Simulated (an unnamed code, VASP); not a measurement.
# MgO2 in VASP and in the unnamed code

```
Mg O
1.0
     1.65290    0.95430    3.49398
    -1.65290    0.95430    3.49398
     0.00000   -1.90861    3.49398
Mg O
1 2
Direct
  0.00000 0.00000 0.00000
  0.42879 0.42879 0.42879
  0.57121 0.57121 0.57121
```

Change from the starting cell: strain +0.030 along x and y, +0.000 along z, atoms carried along.

Alike in both runs: task single point; functional PBEsol; k mesh 12 × 12 × 12; occupations gaussian, width 0.05 eV; no spin polarisation.

```csv
,VASP,unnamed code
version,VASP 6.6.1,unnamed code
potentials or method,"VASP PAW PBE potentials, release 64 (Mg, O)","scalar-relativistic, plane waves, PAW"
plane-wave cutoff (eV),520,420
valence electrons in the cell,14,22
```

|  | VASP | unnamed code | unnamed code less VASP |
| --- | --- | --- | --- |
| gap on the k mesh at the Fermi level (eV) | 2.26 | 2.29 | +0.027 |
| least direct gap on the mesh (eV) | 2.26 | 2.29 | +0.027 |
| pressure (GPa) | -9.8 | -9.6 | +0.18 |
| traceless stress, the component that is largest in VASP (GPa) | 3.16 | 2.14 | -1.018 |
| rms of the force components (eV/Å) | 0.094 | 0.006 | -0.0877 |

VASP's potentials were made for PBE, not for PBEsol. Atom by atom the forces differ by 0.088 eV/Å (rms over components). VASP's potentials hold 14 valence electrons a cell and the unnamed code's 22, so a difference there can come from the potentials and not from the codes.

How long it took:

|  | VASP | unnamed code |
| --- | --- | --- |
| wall time | not given | 4.9 s |
| run on | 1 core | 1 thread |
| processor | Intel Xeon Platinum 8488C (Sapphire Rapids) | Arm Neoverse V2 |
| launch command | `mpirun -np 1 vasp_std > vasp.out` | `dft run input.yaml --threads 1 --pin off --max-ram 2560MiB --backend cpu --events-out ev --progress --plain --runs-dir out` |

Each run was timed once on a shared host, so it is rough. A time includes anything else that the run computed. The unnamed code was a development build.
